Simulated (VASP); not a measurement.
# Sn (Im-3m) in VASP: single point with LDA

Aim: the single point of Sn with LDA.

Program: VASP 6.6.1. These are calculated values, not measurements. Logs are shortened: lines on timing, memory, paths and dates and some standing lists are left out, and cuts for length are marked.

## Step 1: The cell of the first run

The structure is cubic, space group Im-3m (No. 229). Conventional cell: a = 3.723 Å, b = 3.723 Å, c = 3.723 Å, α = 90.00°, β = 90.00°, γ = 90.00°. Within 4.2 Å of Sn (site symmetry m-3m) lie 14 Sn at 3.22 to 3.72 Å.

This isn't the form of Sn at room conditions, which is tetragonal (white tin).

## Step 2: Single point, LDA

INCAR

```
SYSTEM = Sn
ALGO     = Normal         ! electronic algorithm
EDIFF    = 1E-6           ! SCF threshold, eV
ENCUT    = 500            ! plane-wave cutoff, eV
GGA      = CA             ! functional
GGA_COMPAT= .False.      
ISIF     = 2              ! what is computed and relaxed
ISMEAR   = 1              ! smearing method
LASPH    = .True.         ! aspherical terms in the spheres
LCHARG   = .True.         ! write CHGCAR
LELF     = .True.         ! ELF
LREAL    = .False.        ! projectors in reciprocal space
LVHAR    = .True.       
LWAVE    = .False.        ! write WAVECAR
NBANDS   = 13             ! bands
NELM     = 120            ! most SCF steps
PREC     = Accurate       ! precision mode
SIGMA    = 0.05           ! smearing width, eV
```

KPOINTS

```
k-points
0
Gamma
  18 18 18
  0 0 0
```

POSCAR

```
Sn
1.0
   -1.8614746097      1.8614746097      1.8614746097
    1.8614746097     -1.8614746097      1.8614746097
    1.8614746097      1.8614746097     -1.8614746097
Sn
1
Direct
    0.0000000000      0.0000000000      0.0000000000
```

Potentials or basis: VASP PAW LDA potentials, release 64 (Sn_d).

On the command line:

```sh
$ cat potpaw_LDA.64/Sn_d/POTCAR > POTCAR
$ mpirun -np 1 vasp_std > vasp.out
```

OUTCAR:

```text
SYSTEM = Sn
   EDIFF = 1E-6
   ENCUT = 500
   GGA = CA
   ISIF = 2
   ISMEAR = 1
   LASPH = .True.
   LREAL = .False.
   NELM = 120
   PREC = Accurate

 ion  position               nearest neighbor table
   1  0.000  0.000  0.000-

  LATTYP: Found a body centered cubic cell.
 ALAT       =     3.7229492194

  Lattice vectors:

 A1 = (  -1.8614746097,   1.8614746097,   1.8614746097)
 A2 = (   1.8614746097,  -1.8614746097,   1.8614746097)
 A3 = (   1.8614746097,   1.8614746097,  -1.8614746097)

Analysis of symmetry for initial positions (statically):
=====================================================================
 Subroutine PRICEL returns:
 Original cell was already a primitive cell.

 Routine SETGRP: Setting up the symmetry group for a
 body centered cubic supercell.

 Subroutine GETGRP returns: Found 48 space group operations
 (whereof 48 operations were pure point group operations)
 out of a pool of 48 trial point group operations.

The static configuration has the point symmetry O_h .

Analysis of symmetry for dynamics (positions and initial velocities):
=====================================================================
 Subroutine PRICEL returns:
 Original cell was already a primitive cell.

 Routine SETGRP: Setting up the symmetry group for a
 body centered cubic supercell.

 Subroutine GETGRP returns: Found 48 space group operations
 (whereof 48 operations were pure point group operations)
 out of a pool of 48 trial point group operations.

The dynamic configuration has the point symmetry O_h .

 Subroutine INISYM returns: Found 48 space group operations
 (whereof 48 operations are pure point group operations),
 and found     1 'primitive' translations

----------------------------------------------------------------------------------------

                                     Primitive cell

  volume of cell :      25.8007

  direct lattice vectors                    reciprocal lattice vectors
    -1.861474610  1.861474610  1.861474610     0.000000000  0.268604255  0.268604255
     1.861474610 -1.861474610  1.861474610     0.268604255  0.000000000  0.268604255
     1.861474610  1.861474610 -1.861474610     0.268604255  0.268604255  0.000000000

  length of vectors
     3.224168601  3.224168601  3.224168601     0.379863780  0.379863780  0.379863780

  position of ions in fractional coordinates (direct lattice)
     0.000000000  0.000000000  0.000000000

[... 81 lines left out ...]
   ISIF   =      2    stress and relaxation
   ISYM   =      2    0-nonsym 1-usesym 2-fastsym
   POTIM  = 0.5000    time-step for ionic-motion
   TEBEG  =    0.0;   TEEND  =   0.0 temperature during run
   PSTRESS=    0.0 pullay stress
   NELECT =      14.0000    total number of electrons
   NUPDOWN=      -1.0000    fix difference up-down
   EMIN   =  10.00;   EMAX   =-10.00  energy-range for DOS
   EFERMI =   0.00;   METHOD = LEGACY
   ISMEAR =     1;   SIGMA  =   0.05  broadening in eV -4-tet -1-fermi 0-gaus
   EFERMI_NEDOS =   21; number of points for ismear=-14 and -15
   IALGO  =     38    algorithm
   IMIX   =      4    mixing-type and parameters
     AMIX     =   0.40;   BMIX     =  1.00
     AMIX_MAG =   1.60;   BMIX_MAG =  1.00
  volume/ion in A,a.u.               =      25.80       174.11
  Fermi-wavevector in a.u.,A,eV,Ry     =   1.335284  2.523321 24.258971  1.782984
  Thomas-Fermi vector in A             =   2.464000
   LORBIT       =      0    0 simple, 1 ext, 2 COOP (PROOUT), +10 PAW based schemes
   GGA     = CA    functional components
   LHFCALC =     F    Hartree Fock is set to
   AEXX    =    0.0000 exact exchange contribution
   IVDW    =     0    specifies the selected vdW correction
   LEPSILON=     F    determine dielectric tensor
   LRPA    =     F    only Hartree local field effects (RPA)
 non-spin polarized calculation
 Methfessel and Paxton  Order N= 1 SIGMA  =   0.05
  energy-cutoff  :      500.00
  volume of cell :       25.80
 maximum number of plane-waves:       682
   NGX = 11   NGY = 11   NGZ = 11

 number of electron      13.9999993 magnetization

 Free energy of the ion-electron system (eV)
  ---------------------------------------------------
  ext. energy  EPLUGINS =         0.00000000
  ---------------------------------------------------
  free energy    TOTEN  =        -4.43843030 eV

  energy without entropy =       -4.43835268  energy(sigma->0) =       -4.43840443

 E-fermi :   8.4392     XC(G=0): -10.8510

 val. band max:        8.4184967483   @ k =   0.2222   0.1111   0.0556
 cond. band min:       8.4406328331   @ k =  -0.2778   0.3333   0.0556
 fundamental gap:      0.0221360849
 Fermi energy:         8.4392050451

 k-point     1 :       0.0000    0.0000    0.0000
  band No.  band energies     occupation
      1     -13.0209      2.00000
      2     -13.0209      2.00000
      3     -13.0209      2.00000
      4     -12.8559      2.00000
      5     -12.8559      2.00000
      6      -3.0253      2.00000
      7      16.7866      0.00000
      8      16.7866      0.00000
      9      16.7866      0.00000
     10      20.7794      0.00000
     11      20.7794      0.00000
     12      20.7794      0.00000
     13      21.6570      0.00000
[... 354 lines left out ...]
  band No.  band energies     occupation
      1     -13.0617      2.00000
      2     -12.9923      2.00000
      3     -12.8699      2.00000
      4     -12.8664      2.00000
      5     -12.7764      2.00000
      6       1.5284      2.00000
      7       4.7435      2.00000
      8      10.7922      0.00000
      9      13.3106      0.00000
     10      17.4680      0.00000
     11      19.3623      0.00000
     12      22.5000      0.00000
     13      24.3754      0.00000

 [... further k-points ...]

------------------------ aborting loop because EDIFF is reached ----------------------------------------

  FORCE on cell =-STRESS in cart. coord.  units (eV):
  Direction    XX          YY          ZZ          XY          YZ          ZX
  --------------------------------------------------------------------------------------
  -------------------------------------------------------------------------------------
  Total       -0.0890232     -0.0890232     -0.0890232     -0.0000000      0.0000000      0.0000000
  in kB       -5.5281820     -5.5281820     -5.5281820     -0.0000000      0.0000000      0.0000000
  external PRESSURE =      -5.5281820 kB  Pullay stress =       0.0000000 kB

 VOLUME and BASIS-vectors are now :
 -----------------------------------------------------------------------------
  energy-cutoff  :      500.00
  volume of cell :       25.80
      direct lattice vectors                 reciprocal lattice vectors
    -1.861474610  1.861474610  1.861474610     0.000000000  0.268604255  0.268604255
     1.861474610 -1.861474610  1.861474610     0.268604255  0.000000000  0.268604255
     1.861474610  1.861474610 -1.861474610     0.268604255  0.268604255  0.000000000

 POSITION                                       TOTAL-FORCE (eV/Angst)
 -----------------------------------------------------------------------------------
      0.00000      0.00000      0.00000         0.000000      0.000000      0.000000
 -----------------------------------------------------------------------------------
    total drift:                                0.000000      0.000000      0.000000

  FREE ENERGIE OF THE ION-ELECTRON SYSTEM (eV)
  ---------------------------------------------------
  free  energy   TOTEN  =        -4.4384303027 eV

  energy  without entropy=       -4.4383526765  energy(sigma->0) =       -4.43840443
```

OSZICAR:

```text
N       E                     dE             d eps       ncg     rms          rms(c)
DAV:   1     0.806544656255E+02    0.80654E+02   -0.70510E+03  5242   0.161E+03
DAV:   2     0.117266334567E+01   -0.79482E+02   -0.76881E+02  5425   0.342E+02
DAV:   3    -0.434181878285E+01   -0.55145E+01   -0.54967E+01  6058   0.731E+01
DAV:   4    -0.445319986212E+01   -0.11138E+00   -0.11136E+00  6035   0.111E+01
DAV:   5    -0.445695476276E+01   -0.37549E-02   -0.37549E-02  6509   0.201E+00    0.149E+00
DAV:   6    -0.444359790760E+01    0.13357E-01   -0.11726E-02  6434   0.189E+00    0.814E-01
DAV:   7    -0.443871081652E+01    0.48871E-02   -0.69158E-03  6333   0.135E+00    0.106E-01
DAV:   8    -0.443842943938E+01    0.28138E-03   -0.61923E-04  6270   0.438E-01    0.215E-02
DAV:   9    -0.443843034568E+01   -0.90629E-06   -0.11249E-05  6711   0.407E-02    0.129E-02
DAV:  10    -0.443843030273E+01    0.42944E-07   -0.70070E-07  4293   0.916E-03
   1 F= -.44384303E+01 E0= -.44384044E+01  d E =-.776262E-04
```

It took 22 s on 1 thread of Intel Xeon 8481C, shared host; peak memory 0.17 GiB.

What came out:

```yaml
Free_energy: -4.4384 eV
Pressure: -0.6 GPa
Band_gap_on_the_k_mesh: zero (bands 7 and 8 overlap by 10.93 eV)
```

Caveat: spin-orbit coupling is left out, which moves the levels of the heavy elements.

The gap in the log of VASP goes by the Fermi energy; the results here count the filled bands.